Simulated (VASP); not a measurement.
F: single point with r2SCAN0

Crystal: F.

```
F
1.0
     2.47041   -1.61564    0.11651
     2.47041    1.61564    0.11651
    -0.26474    0.00000    6.52922
F
4
Direct
  0.59418 0.90464 0.59644
  0.09536 0.40582 0.90356
  0.40582 0.09536 0.40356
  0.90464 0.59418 0.09644
```

- Program: VASP 6.6.1
- Task: single point
- Functional: r2SCAN0
- Potentials or basis: VASP PAW PBE potentials, release 64 (F)
- Cutoff: 520 eV
- k mesh: 6 × 6 × 4
- Occupations: gaussian, width 0.01 eV
- Spin: no spin polarisation
- Dipole correction: no
- Grid for exact exchange (PRECFOCK): Normal
- Further INCAR settings: ALGO = Normal; EDIFF = 1e-06; NBANDS = 22
- Share of exact exchange: 0.25

| Quantity | Value |
| --- | --- |
| Pressure | -1.4 GPa |
| Largest force | 0.727 eV/Å |
| Band gap on the k mesh | 7.48 eV |

Forces in eV/Å, atoms in the order of the input:
```
F    0.030  0.305 -0.659
F   -0.030  0.305  0.659
F   -0.030 -0.305  0.659
F    0.030 -0.305 -0.659
```

Stress tensor (GPa, compression positive):
```
 0.30  0.00  0.19
 0.00 -0.51  0.00
 0.19  0.00 -4.05
```

Levels at points of the mesh, in eV from the valence-band top:
```csv
k point,band 11,band 12,band 13,band 14,band 15,band 16,band 17,band 18
"(0.00, 0.00, 0.00)",-0.49,-0.18,-0.03,0.00,7.48,8.89,13.95,16.54
"(0.50, 0.00, 0.00)",-0.55,-0.55,-0.10,-0.09,8.31,8.31,18.97,18.98
"(0.50, 0.50, 0.00)",-0.99,-0.67,-0.25,-0.24,7.94,8.74,19.34,19.83
"(0.00, 0.00, 0.50)",-0.37,-0.37,-0.02,-0.02,8.13,8.13,15.04,15.04
"(0.50, 0.00, 0.50)",-0.48,-0.48,-0.05,-0.04,8.28,8.29,19.24,19.27
"(0.50, 0.50, 0.50)",-0.60,-0.60,-0.47,-0.47,8.32,8.32,19.78,19.78
```

It took 52 min on 4 MPI ranks on Intel(R) Xeon(R) Platinum 8259CL CPU @ 2.50GHz (Skylake/Cascade Lake), on a shared host, peak memory 0.22 GiB a rank.

Caveat: the PAW data sets were made with another functional, which shifts forces and pressure a little. A k mesh can miss the band edges.
